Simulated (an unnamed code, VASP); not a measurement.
## Two plane-wave programs on BaHfO3

File INCAR:

```
SYSTEM = BaHfO3
ALGO     = Normal         ! electronic algorithm
EDIFF    = 1E-6           ! SCF threshold, eV
ENCUT    = 520            ! plane-wave cutoff, eV
GGA      = PE             ! functional
ISIF     = 2              ! what is computed and relaxed
ISMEAR   = 0              ! smearing method
LASPH    = .True.         ! aspherical terms in the spheres
LCHARG   = .True.         ! write CHGCAR
LELF     = .True.         ! ELF
LREAL    = .False.        ! projectors in reciprocal space
LVHAR    = .True.       
LWAVE    = .False.        ! write WAVECAR
NBANDS   = 27             ! bands
NELM     = 80             ! most SCF steps
PREC     = Accurate       ! precision mode
SIGMA    = 0.01           ! smearing width, eV
```

The input KPOINTS:

```
k-points
0
Gamma
  6 6 6
  0 0 0
```

Contents of POSCAR:

```
BaHfO3
1.0
    4.1202363936      0.0000000000      0.0000000000
    0.0000000000      4.1202363936      0.0000000000
    0.0000000000      0.0000000000      4.1202042165
Ba Hf O
1 1 3
Direct
    0.5000000000      0.5000000000      0.9979803874
    0.0000000000      0.0000000000      0.4979931191
    0.0000000000      0.5000000000      0.4980209704
    0.5000000000      0.0000000000      0.4980209704
    0.0000000000      0.0000000000      0.9980063425
```

Input for the unnamed code:

```yaml
crystal:
  lattice:
    - [4.1202363936, 0.0, 0.0]
    - [0.0, 4.1202363936, 0.0]
    - [0.0, 0.0, 4.1202042165]
  atoms:
    - { symbol: Ba, position: [0.5, 0.5, 0.9979803874] }
    - { symbol: Hf, position: [0.0, 0.0, 0.4979931191] }
    - { symbol: O, position: [0.0, 0.5, 0.4980209704] }
    - { symbol: O, position: [0.5, 0.0, 0.4980209704] }
    - { symbol: O, position: [0.0, 0.0, 0.9980063425] }
kpoints:
  mp_grid: { grid: [6, 6, 6] }
hamiltonian:
  xc: pbe
scf:
  occupations: { method: fixed }
  n_extra_bands: 5
output:
  forces: true
  stress: true
  eigenvalues: true
```

Alike in both runs: task single point; functional PBE; k mesh 6 × 6 × 6; no spin polarisation.

|  | VASP | unnamed code |
| --- | --- | --- |
| version | VASP 6.6.1 | unnamed code |
| potentials or method | VASP PAW PBE potentials, release 64 (Ba_sv, Hf_pv, O) | plane waves, PAW |
| plane-wave cutoff (eV) | 520 | 420 |
| occupations | gaussian, width 0.01 eV | fixed |
| valence electrons in the cell | 38 | 54 |

```tsv
	VASP	unnamed code	unnamed code less VASP
gap on the k mesh at the Fermi level (eV)	3.65	3.75	+0.094
pressure (GPa)	10.6	11.0	+0.46
```

VASP's potentials hold 38 valence electrons a cell and the unnamed code's 54, so a difference there can come from the potentials and not from the codes.

Neither program's run includes spin-orbit coupling.

Cost of the runs:

|  | unnamed code | VASP |
| --- | --- | --- |
| wall time | 5.2 s | not given |
| run on | 2 threads | 1 core |
| processor | Arm Neoverse V1 | Intel Xeon 6975P-C (Granite Rapids) |
| launch command | `dft run input.yaml --threads 2 --pin off --max-ram 3686MiB --backend cpu --events-out ev --progress --plain --runs-dir out` | `mpirun -np 1 vasp_std > vasp.out` |

Each time is that of a single run on a shared host, so it is rough. A run may also have computed things that aren't shown. The unnamed code was a development build.
